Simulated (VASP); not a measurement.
Runs of VASP 6.6.1 on La2O3. The structure is that of space group P-3m1 (No. 164), or close to it. The cells are those of the table. 

| cell | gap on the mesh (eV) | pressure (GPa) | largest force (eV/Å) |
| --- | --- | --- | --- |
| a = 4.009, b = 4.009, c = 5.875 Å, angles 90.0, 90.0, 120.0°, 5 atoms | (b) | 0.6 | 0.23 |
| a = 3.931, b = 3.931, c = 6.112 Å, angles 90.0, 90.0, 120.0°, 5 atoms | 3.86 | 1.5 | 0.01 |
| a = 3.970, b = 3.970, c = 5.992 Å, angles 90.0, 90.0, 120.0°, 5 atoms | 3.75 | 0.9 | 0.11 |
| a = 3.852, b = 3.852, c = 6.364 Å, angles 90.0, 90.0, 120.0°, 5 atoms | 3.86 | (a) | 0.13 |
| a = 3.891, b = 3.891, c = 6.236 Å, angles 90.0, 90.0, 120.0°, 5 atoms | 3.91 | 2.2 | 0.07 |

Alike in all rows: task single point; level PBE; potentials or basis VASP PAW PBE potentials, release 64 (La, O); no spin polarisation; k mesh 6 × 6 × 4; cutoff (eV) 600; smearing fermi-dirac 0.02 eV.

Q: Estimate the missing entries.

A: (a) 3.1; (b) 3.63.

Caveats: spin-orbit coupling is left out, which moves the levels of the heavy elements; the stress differs along the axes, from -1 to 5 GPa (at least some runs).

A k mesh can miss the band edges, and the runs leave out spin-orbit coupling on La.

Cost: 5 timed runs behind this (PBE single point; inputs of 5 atoms) needed 77 s to 2.4 min of wall time each (median 92 s), on one MPI rank of Intel Xeon (Emerald Rapids) or Intel Xeon 8481C. Launch command: `mpirun -np 1 vasp_std > vasp.out`. The hosts were shared, so the times are rough.
